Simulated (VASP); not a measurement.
Write the native input for VASP 6.6.1 that does the following.

```
Task                   : relaxation of cell and atoms
Functional             : PBE
Potentials or basis    : VASP PAW PBE potentials, release 64 (Li_sv, B, H)
Cutoff                 : 600 eV
k mesh                 : 12 × 12 × 12
Occupations            : gaussian, width 0.1 eV
Spin                   : no spin polarisation
Dipole correction      : no
Further INCAR settings : ALGO = Normal; EDIFF = 1e-07; IBRION = 2; EDIFFG = -0.01; NSW = 100; ISIF = 3
```

The structure of LiBH3 lies in POSCAR:

```
LiBH3
1.0
    3.0884245581      0.0000000000      0.0000000000
    0.0000000000      3.0884245581      0.0000000000
    0.0000000000      0.0000000000      3.0884245581
Li B H
1 1 3
Direct
    0.5000000000      0.5000000000      0.5000000000
    0.0000000000      0.0000000000      0.0000000000
    0.0000000000      0.5000000000      0.0000000000
    0.5000000000      0.0000000000      0.0000000000
    0.0000000000      0.0000000000      0.5000000000
```

One way to write it, as run:

INCAR

```
PREC = Accurate
ENCUT = 600
EDIFF = 1E-7
ISMEAR = 0
SIGMA = 0.1
LREAL = F
LASPH = T
NELM = 100
ALGO = Normal
ISIF = 3
LWAVE = F
LCHARG = F
GGA = PE
IBRION = 2
NSW = 100
EDIFFG = -0.01
```

KPOINTS

```
Automatic mesh
0
Gamma
  12 12 12
```

Potentials or basis: VASP PAW PBE potentials, release 64 (Li_sv, B, H).

Launch:

```sh
$ cat potpaw_PBE.64/Li_sv/POTCAR potpaw_PBE.64/B/POTCAR potpaw_PBE.64/H/POTCAR > POTCAR
$ mpirun -np 1 vasp_std > vasp.out
```

Results of the run:

* Relaxed volume: 5.88 Å³/atom
* Relaxed cell: a = 3.086 Å, b = 3.086 Å, c = 3.086 Å, α = 90.00°, β = 90.00°, γ = 90.00°
* Space group after relaxing (to 0.1 Å): Pm-3m (No. 221)
* Energy gained by relaxing: 0.0 meV/atom
* Ionic steps: 2
* Pressure after relaxing: -0.2 GPa
* Band gap on the k mesh: zero (an odd number of electrons rules out a gap without spin polarisation)

Caveat: the cutoff is under 1.25 times the usual one of these potentials, so pressure, stress and relaxed cells hold a basis-set (Pulay) error; an odd number of electrons without spin polarisation forces a metal; a magnetic or distorted state may lie lower.

It took 25 s on 1 thread of Intel(R) Xeon(R) Platinum 8488C (Sapphire Rapids) (shared host), peak memory 0.17 GiB.
